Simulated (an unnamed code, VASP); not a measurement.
# TaMo2C3 in VASP and in the unnamed code

Contents of INCAR:

```
  ALGO = Normal
  EDIFF = 1E-6
  ENCUT = 520
  GGA = PE
  ISIF = 2
  ISMEAR = 0
  LASPH = True
  LCHARG = True
  LELF = True
  LREAL = False
  LVHAR = True
  LWAVE = False
  NBANDS = 34
  NELM = 100
  PREC = Accurate
  SIGMA = 0.1
```

Contents of KPOINTS:

```
k-points
0
Gamma
  4 4 4
```

POSCAR

```
TaMo2C3
1.0
    4.2940474400      0.0000000000      0.0000000000
    0.0000000000      4.2940474400      0.0000000000
    0.0000000000      0.0000000000      5.7564940100
Ta Mo C
1 2 3
Direct
    0.5000000000      0.5000000000      0.5699483100
    0.0000000000      0.0000000000      0.5906674900
    0.5000000000      0.5000000000      0.0608994100
    0.0000000000      0.0000000000      0.3181171000
    0.0000000000      0.5000000000      0.6972956300
    0.5000000000      0.0000000000      0.6972956300
```

Input for the unnamed code:

```yaml
crystal:
  lattice:
    - [4.29404744, 0.0, 0.0]
    - [0.0, 4.29404744, 0.0]
    - [0.0, 0.0, 5.75649401]
  atoms:
    - { symbol: Ta, position: [0.5, 0.5, 0.56994831] }
    - { symbol: Mo, position: [0.0, 0.0, 0.59066749] }
    - { symbol: Mo, position: [0.5, 0.5, 0.06089941] }
    - { symbol: C, position: [0.0, 0.0, 0.3181171] }
    - { symbol: C, position: [0.0, 0.5, 0.69729563] }
    - { symbol: C, position: [0.5, 0.0, 0.69729563] }
basis:
  ecutwfc: 420
kpoints:
  mp_grid: { grid: [4, 4, 4] }
hamiltonian:
  xc: pbe
scf:
  occupations: { method: gaussian, width: 0.1 }
  lower_state_search: "off"
output:
  forces: true
  stress: true
  eigenvalues: true
```

Alike in both runs: task single point; functional PBE; k mesh 4 × 4 × 4; occupations gaussian, width 0.1 eV; no spin polarisation.

|  | VASP | unnamed code |
| --- | --- | --- |
| version | VASP 6.6.1 | unnamed code |
| potentials or method | VASP PAW PBE potentials, release 64 (Ta_pv, Mo_sv, C) | scalar-relativistic, plane waves, PAW |
| plane-wave cutoff (eV) | 520 | 420 |
| valence electrons in the cell | 51 | 53 |

The unnamed code gave:

```
gap on the k mesh at the Fermi level (eV)                     : none
pressure (GPa)                                                : -9.7
traceless stress, the component that is largest in VASP (GPa) : 18.55
rms of the force components (eV/Å)                            : 4.345
```

Q: What did VASP give for the same quantities?

A: gap on the k mesh at the Fermi level (eV): none; pressure (GPa): -9.2; traceless stress, the component that is largest in VASP (GPa): 19.18; rms of the force components (eV/Å): 4.495.

Atom by atom the forces differ by 0.152 eV/Å (rms over components). A gap of «none» marks a metal or a gap that the smearing closes. VASP's potentials hold 51 valence electrons a cell and the unnamed code's 53, so a difference there can come from the potentials and not from the codes.

The k mesh is coarse, so the values compare programs but aren't converged. Spin-orbit coupling is off throughout.

Cost of the runs:

- unnamed code: 5.7 s of wall time on 1 thread of an Intel Xeon Platinum 8259CL (Skylake/Cascade Lake), started by `dft run input.yaml --threads 1 --pin off --max-ram 2560MiB --backend cpu --events-out ev --progress --plain --runs-dir out`.

Each run was timed once on a shared host, so it is rough. A time includes anything else that the run computed. The unnamed code was a development build. These times show the scale of the cost.
